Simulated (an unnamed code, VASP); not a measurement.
Lu: VASP beside the unnamed code

INCAR

```
SYSTEM = Lu
PREC = Accurate ; ENCUT = 520
EDIFF = 1E-6 ; ISMEAR = -1
SIGMA = 0.03 ; LREAL = .False.
LASPH = .True. ; NELM = 80
ALGO = Normal ; ISIF = 2
LWAVE = .False. ; LCHARG = .False.
GGA = PE ; NBANDS = 32
```

Contents of KPOINTS:

```
Automatic mesh
0
Gamma
  11 11 11
  0 0 0
```

The input POSCAR:

```
Lu
1.0
    0.0000000000      3.7238095149      3.7238095149
    3.7238095149      0.0000000000      3.7238095149
    3.7238095149      3.7238095149      0.0000000000
Lu
2
Direct
    0.0000000000      0.0000000000      0.0000000000
    0.2500000000      0.2500000000      0.2500000000
```

Input for the unnamed code:

```yaml
crystal:
  lattice:
    - [0.0, 3.7238095149, 3.7238095149]
    - [3.7238095149, 0.0, 3.7238095149]
    - [3.7238095149, 3.7238095149, 0.0]
  atoms:
    - { symbol: Lu, position: [0.0, 0.0, 0.0] }
    - { symbol: Lu, position: [0.25, 0.25, 0.25] }
kpoints:
  mp_grid: { grid: [11, 11, 11] }
scf:
  occupations: { method: fermi_dirac, width: 0.03 }
hamiltonian:
  xc: pbe
  pseudopotentials: { kind: all_electron, lapw: { basis_error: 0.0005 } }
output:
  forces: true
  stress: true
  eigenvalues: true
```

Change from the starting cell: volume scaled by 1.025.

Alike in both runs: task single point; functional PBE; k mesh 11 × 11 × 11; occupations fermi-dirac, width 0.03 eV; no spin polarisation.

|  | VASP | unnamed code |
| --- | --- | --- |
| version | VASP 6.6.1 | unnamed code |
| potentials or method | VASP PAW PBE potentials, release 64 (Lu), cutoff 520 eV | all-electron LAPW, scalar-relativistic |

VASP gave:

| Item | Value |
| --- | --- |
| pressure (GPa) | -0.2 |

Problem. Which values does the unnamed code return?

Solution. Pressure (GPa): -0.3.

The unnamed code ran all-electron here, and VASP with PAW potentials.

Spin-orbit coupling is off throughout.

Time and hardware:

- unnamed code: 43 s of wall time on 1 thread (processor not recorded), started by `dft run input.yaml --threads 1 --pin off --max-ram 2048MiB --backend cpu --events-out ev --progress --plain --runs-dir out`.

Each time is that of a single run on a host shared with other jobs, which can slow it. A time includes anything else that the run computed. The unnamed code was a development build. These times show the scale of the cost.
